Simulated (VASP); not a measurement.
# Mn (P6_3/mmc) in VASP: a series of runs

Mn is run at these levels: LDA; tasks: single point.

Everything below comes from runs of VASP 6.6.1. Logs are shortened: lines on timing, memory, paths and dates and some standing lists are left out, and cuts for length are marked.

**1. The cell of the first run**

The structure is hexagonal, space group P6_3/mmc (No. 194). The conventional cell has a = 2.413 Å, b = 2.413 Å, c = 3.895 Å, α = 90.00°, β = 90.00°, γ = 120.00°. Within 3.2 Å of Mn (site symmetry -6m2) lie 12 Mn at 2.39 to 2.41 Å.

This isn't the form of Mn at room conditions, which is a 58-atom cubic cell.

**2. Single point, LDA, collinear spin, ferromagnetic start**

File INCAR:

```
SYSTEM = Mn
PREC = Accurate
ENCUT = 520
EDIFF = 1E-6
ISMEAR = -1
SIGMA = 0.05
LREAL = .FALSE.
LASPH = .TRUE.
NELM = 150
ALGO = Normal
ISIF = 2
LWAVE = .FALSE.
LCHARG = .FALSE.
ISPIN = 2
MAGMOM = 3 3
LORBIT = 11
LMAXMIX = 4
NBANDS = 24
```

File KPOINTS:

```
Automatic mesh
0
G
  18 18 10
  0 0 0
```

File POSCAR:

```
Mn
1.0
    2.4129101410      0.0000000000      0.0000000000
   -1.2064550705      2.0896414791      0.0000000000
    0.0000000000      0.0000000000      3.8953116128
Mn
2
Direct
    0.3333333333      0.6666666667      0.2500000000
    0.6666666667      0.3333333333      0.7500000000
```

Potentials or basis: VASP PAW LDA potentials, release 64 (Mn_pv).

Started as:

```sh
cat potpaw_LDA.64/Mn_pv/POTCAR > POTCAR
mpirun -np 1 vasp_std > vasp.out
```

OUTCAR:

```text
SYSTEM = Mn
   PREC = Accurate
   ENCUT = 520
   EDIFF = 1E-6
   ISMEAR = -1
   LREAL = .FALSE.
   LASPH = .TRUE.
   NELM = 150
   ISIF = 2
   ISPIN = 2
   LORBIT = 11

 ion  position               nearest neighbor table
   1  0.333  0.667  0.250-   2 2.39   2 2.39   2 2.39   2 2.39   2 2.39   2 2.39
   2  0.667  0.333  0.750-   1 2.39   1 2.39   1 2.39   1 2.39   1 2.39   1 2.39

  LATTYP: Found a hexagonal cell.
 ALAT       =     2.4129101410
 C/A-ratio  =     1.6143624856

  Lattice vectors:

 A1 = (   2.4129101410,   0.0000000000,   0.0000000000)
 A2 = (  -1.2064550705,   2.0896414791,   0.0000000000)
 A3 = (   0.0000000000,   0.0000000000,   3.8953116128)

Analysis of symmetry for initial positions (statically):
=====================================================================
 Subroutine PRICEL returns:
 Original cell was already a primitive cell.

 Routine SETGRP: Setting up the symmetry group for a
 hexagonal supercell.

 Subroutine GETGRP returns: Found 24 space group operations
 (whereof 12 operations were pure point group operations)
 out of a pool of 24 trial point group operations.

The static configuration has the point symmetry D_3d.
 The point group associated with its full space group is D_6h.

Analysis of symmetry for dynamics (positions and initial velocities):
=====================================================================
 Subroutine PRICEL returns:
 Original cell was already a primitive cell.

 Routine SETGRP: Setting up the symmetry group for a
 hexagonal supercell.

 Subroutine GETGRP returns: Found 24 space group operations
 (whereof 12 operations were pure point group operations)
 out of a pool of 24 trial point group operations.

The dynamic configuration has the point symmetry D_3d.
 The point group associated with its full space group is D_6h.

Analysis of structural, dynamic, and magnetic symmetry:
=====================================================================
 Subroutine PRICEL returns:
 Original cell was already a primitive cell.

 Routine SETGRP: Setting up the symmetry group for a
 hexagonal supercell.

 Subroutine GETGRP returns: Found 24 space group operations
 (whereof 12 operations were pure point group operations)
 out of a pool of 24 trial point group operations.

The overall configuration has the point symmetry D_3d.
 The point group associated with its full space group is D_6h.

 Subroutine INISYM returns: Found 24 space group operations
 (whereof 12 operations are pure point group operations),
 and found     1 'primitive' translations

----------------------------------------------------------------------------------------

                                     Primitive cell

  volume of cell :      19.6406

  direct lattice vectors                    reciprocal lattice vectors
     2.412910141  0.000000000  0.000000000     0.414437315  0.239275495  0.000000000
    -1.206455070  2.089641479  0.000000000     0.000000000  0.478550991  0.000000000
     0.000000000  0.000000000  3.895311613     0.000000000  0.000000000  0.256718871

  length of vectors
     2.412910141  2.412910141  3.895311613     0.478550991  0.478550991  0.256718871

  position of ions in fractional coordinates (direct lattice)
     0.333333333  0.666666667  0.250000000
     0.666666667  0.333333333  0.750000000

  ion indices of the primitive-cell ions
   primitive index   ion index
                 1           1
                 2           2

----------------------------------------------------------------------------------------

 KPOINTS: Automatic mesh

Automatic generation of k-mesh.
 Grid dimensions read from file:
 generate k-points for:   18   18   10

 Generating k-lattice:

  Cartesian coordinates                     Fractional coordinates (reciprocal lattice)
     0.023024295  0.013293083  0.000000000     0.055555556 -0.000000000  0.000000000
     0.000000000  0.026586166  0.000000000     0.000000000  0.055555556  0.000000000
     0.000000000  0.000000000  0.025671887     0.000000000  0.000000000  0.100000000

  Length of vectors
     0.026586166  0.026586166  0.025671887

  Shift w.r.t. Gamma in fractional coordinates (k-lattice)
     0.000000000  0.000000000  0.000000000

 Subroutine IBZKPT returns following result:
 ===========================================

 Found    222 irreducible k-points:

 Following reciprocal coordinates:
            Coordinates               Weight
  0.000000  0.000000  0.000000      1.000000
  0.055556  0.000000  0.000000      6.000000
  0.111111  0.000000  0.000000      6.000000
  0.166667  0.000000  0.000000      6.000000
  0.222222  0.000000  0.000000      6.000000
  0.277778  0.000000  0.000000      6.000000
[... 16 lines left out ...]
  0.333333  0.111111  0.000000     12.000000
  0.388889  0.111111  0.000000     12.000000
 [... further k-points ...]
   k-points           NKPTS =    222   k-points in BZ     NKDIM =    222   number of bands    NBANDS=     24
   number of dos      NEDOS =    301   number of ions     NIONS =      2
   total plane-waves  NPLWV =   9720
   dimension x,y,z NGX =    18 NGY =   18 NGZ =   30
   dimension x,y,z NGXF=    36 NGYF=   36 NGZF=   60
   ions per type =               2
   NGX,Y,Z   is equivalent  to a cutoff of  12.40, 12.40, 12.80 a.u.
   NGXF,Y,Z  is equivalent  to a cutoff of  24.80, 24.80, 25.61 a.u.
 SYSTEM =  Mn
   PREC   = accura    normal or accurate (medium, high low for compatibility)
   ISTART =      0    job   : 0-new  1-cont  2-samecut
   ICHARG =      2    charge: 1-file 2-atom 10-const
   ISPIN  =      2    spin polarized calculation?
   LNONCOLLINEAR =      F non collinear calculations
   LSORBIT =      F    spin-orbit coupling
   LASPH  =      T    aspherical Exc in radial PAW
   ENCUT  =  520.0 eV  38.22 Ry    6.18 a.u.   4.49  4.49  7.24*2*pi/ulx,y,z
   NELM   =    150;   NELMIN=  2; NELMDL= -5     # of ELM steps
   EDIFF  = 0.1E-05   stopping-criterion for ELM
   LREAL  =      F    real-space projection
   EDIFFG = 0.1E-04   stopping-criterion for IOM
   NSW    =      0    number of steps for IOM
   IBRION =     -1    ionic relax: 0-MD 1-quasi-New 2-CG
   NFREE  =      0    steps in history (QN), initial steepest desc. (CG)
   ISIF   =      2    stress and relaxation
   ISYM   =      2    0-nonsym 1-usesym 2-fastsym
   POTIM  = 0.5000    time-step for ionic-motion
   TEBEG  =    0.0;   TEEND  =   0.0 temperature during run
   PSTRESS=    0.0 pullay stress
   NELECT =      26.0000    total number of electrons
   NUPDOWN=      -1.0000    fix difference up-down
   EMIN   =  10.00;   EMAX   =-10.00  energy-range for DOS
   EFERMI =   0.00;   METHOD = LEGACY
   ISMEAR =    -1;   SIGMA  =   0.05  broadening in eV -4-tet -1-fermi 0-gaus
   EFERMI_NEDOS =   21; number of points for ismear=-14 and -15
   IALGO  =     38    algorithm
   IMIX   =      4    mixing-type and parameters
     AMIX     =   0.40;   BMIX     =  1.00
     AMIX_MAG =   1.60;   BMIX_MAG =  1.00
  volume/ion in A,a.u.               =       9.82        66.27
  Fermi-wavevector in a.u.,A,eV,Ry     =   1.797550  3.396876 43.962939  3.231185
  Thomas-Fermi vector in A             =   2.858870
   LORBIT       =     11    0 simple, 1 ext, 2 COOP (PROOUT), +10 PAW based schemes
   GGA     = CA    functional components
   LHFCALC =     F    Hartree Fock is set to
   AEXX    =    0.0000 exact exchange contribution
   IVDW    =     0    specifies the selected vdW correction
   LEPSILON=     F    determine dielectric tensor
   LRPA    =     F    only Hartree local field effects (RPA)
 spin polarized calculation
  energy-cutoff  :      520.00
  volume of cell :       19.64
 maximum number of plane-waves:       547
 NGX is ok and might be reduce to    18

 number of electron      25.9999995 magnetization      -0.0072857

 number of electron      25.9999995 magnetization       0.0001954

 Free energy of the ion-electron system (eV)
  ---------------------------------------------------
  ext. energy  EPLUGINS =         0.00000000
  ---------------------------------------------------
  free energy    TOTEN  =       -20.29975730 eV

  energy without entropy =      -20.27858711  energy(sigma->0) =      -20.28917221

 E-fermi :  11.4966     XC(G=0): -14.9281

 val. band max:       11.4927784684   @ k =   0.1667   0.0556   0.2000
 cond. band min:      11.4985484005   @ k =   0.0556   0.0000   0.1000
 fundamental gap:      0.0057699321
 Fermi energy:        11.4966267871

 spin component 1

 k-point     1 :       0.0000    0.0000    0.0000
  band No.  band energies     occupation
      1     -36.5382      1.00000
      2     -35.6242      1.00000
      3     -35.6242      1.00000
      4     -35.4815      1.00000
      5     -35.4815      1.00000
      6     -35.4646      1.00000
[... 16 lines left out ...]
     23      39.5879      0.00000
     24      39.5879      0.00000
[... 598 lines left out ...]
      2     -36.1900      1.00000
      3     -36.0627      1.00000
      4     -35.8954      1.00000
      5     -35.7155      1.00000
      6     -35.6626      1.00000
[... 16 lines left out ...]
     23      30.2136      0.00000
     24      33.2713      0.00000

 [... further k-points ...]

 spin component 2

 k-point     1 :       0.0000    0.0000    0.0000
  band No.  band energies     occupation
      1     -36.5382      1.00000
      2     -35.6243      1.00000
      3     -35.6243      1.00000
      4     -35.4816      1.00000
      5     -35.4816      1.00000
      6     -35.4646      1.00000
[... 16 lines left out ...]
     23      39.5880      0.00000
     24      39.5880      0.00000
[... 598 lines left out ...]
      2     -36.1900      1.00000
      3     -36.0627      1.00000
      4     -35.8954      1.00000
      5     -35.7155      1.00000
      6     -35.6626      1.00000
[... 16 lines left out ...]
     23      30.2137      0.00000
     24      33.2713      0.00000

 [... further k-points ...]
[... 5 lines left out ...]
  --------------------------------------------------------------------------------------
  -------------------------------------------------------------------------------------
  Total        0.9885437      0.9885437      0.9726868      0.0000000      0.0000000      0.0000000
  in kB       80.6401489     80.6401489     79.3466299      0.0000000      0.0000000      0.0000000
  external PRESSURE =      80.2089759 kB  Pullay stress =       0.0000000 kB

 VOLUME and BASIS-vectors are now :
 -----------------------------------------------------------------------------
  energy-cutoff  :      520.00
  volume of cell :       19.64
      direct lattice vectors                 reciprocal lattice vectors
     2.412910141  0.000000000  0.000000000     0.414437315  0.239275495  0.000000000
    -1.206455070  2.089641479  0.000000000     0.000000000  0.478550991  0.000000000
     0.000000000  0.000000000  3.895311613     0.000000000  0.000000000  0.256718871

 POSITION                                       TOTAL-FORCE (eV/Angst)
 -----------------------------------------------------------------------------------
     -0.00000      1.39309      0.97383         0.000000      0.000000      0.000000
      1.20646      0.69655      2.92148        -0.000000     -0.000000      0.000000
 -----------------------------------------------------------------------------------
    total drift:                               -0.000000      0.000000     -0.000000

  FREE ENERGIE OF THE ION-ELECTRON SYSTEM (eV)
  ---------------------------------------------------
  free  energy   TOTEN  =       -20.2997573038 eV

  energy  without entropy=      -20.2785871074  energy(sigma->0) =      -20.28917221

 total charge

# of ion       s       p       d       tot
------------------------------------------
    1        0.464   6.457   5.274  12.194
    2        0.464   6.457   5.274  12.194
--------------------------------------------------
tot          0.928  12.914  10.547  24.388

 magnetization (x)

# of ion       s       p       d       tot
------------------------------------------
    1        0.000   0.000   0.000   0.000
    2        0.000   0.000   0.000   0.000
--------------------------------------------------
tot          0.000   0.000   0.000   0.000
```

It took 2.3 min on 1 thread of Oxide Virtual Turin-like, shared host; peak memory 0.2 GiB.

Results:

```yaml
Free_energy: -20.2998 eV
Pressure: 8.0 GPa
Band_gap_on_the_k_mesh: zero (filled and empty bands overlap)
Net_moment: 0.00 μB per cell
Valence_electrons_inside_the_program's_atomic_spheres: Mn 12.19
```

Stress tensor (GPa, compression positive):
```
8.06 0.00 0.00
0.00 8.06 0.00
0.00 0.00 7.93
```

Caveat: the cell stands under pressure; the moments typed at the start vanished in this run.

(Continued in part 2 of 2.)
